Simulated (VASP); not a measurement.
Write the native input for VASP 6.6.1 that does the following.

```
Task                   : single point
Functional             : LDA
Potentials or basis    : VASP PAW LDA potentials, release 64 (Rh_pv)
Cutoff                 : 500 eV
k mesh                 : 24 × 24 × 24
Occupations            : fermi-dirac, width 0.1 eV
Spin                   : no spin polarisation
Dipole correction      : no
Further INCAR settings : ALGO = Normal; EDIFF = 1e-06; NBANDS = 14
```

The structure of Rh lies in POSCAR:

```
Rh
1.0
    0.0000000000      1.9264137119      1.9264137119
    1.9264137119      0.0000000000      1.9264137119
    1.9264137119      1.9264137119      0.0000000000
Rh
1
Direct
    0.0000000000      0.0000000000      0.0000000000
```

One way to write it, as run:

INCAR

```
SYSTEM = Rh
PREC = Accurate
ENCUT = 500
EDIFF = 1E-6
ISMEAR = -1
SIGMA = 0.1
LREAL = .False.
LASPH = .True.
NELM = 120
ALGO = Normal
ISIF = 2
LWAVE = .False.
LCHARG = .True.
LELF = .True.
LVHAR = .True.
NBANDS = 14
GGA_COMPAT = .False.
```

KPOINTS

```
regular mesh
0
Gamma
  24 24 24
  0 0 0
```

Potentials or basis: VASP PAW LDA potentials, release 64 (Rh_pv).

Run with:

```bash
$ cat potpaw_LDA.64/Rh_pv/POTCAR > POTCAR
$ mpirun -np 1 vasp_std > vasp.out
```

Results of the run:

```
Pressure               : -19.2 GPa
Band gap on the k mesh : zero (an odd number of electrons rules out a gap without spin polarisation)
```

Caveat: the cell stands under tension.

It took 65 s on 1 thread of Intel Xeon 8481C, on a shared host, peak memory 0.18 GiB.
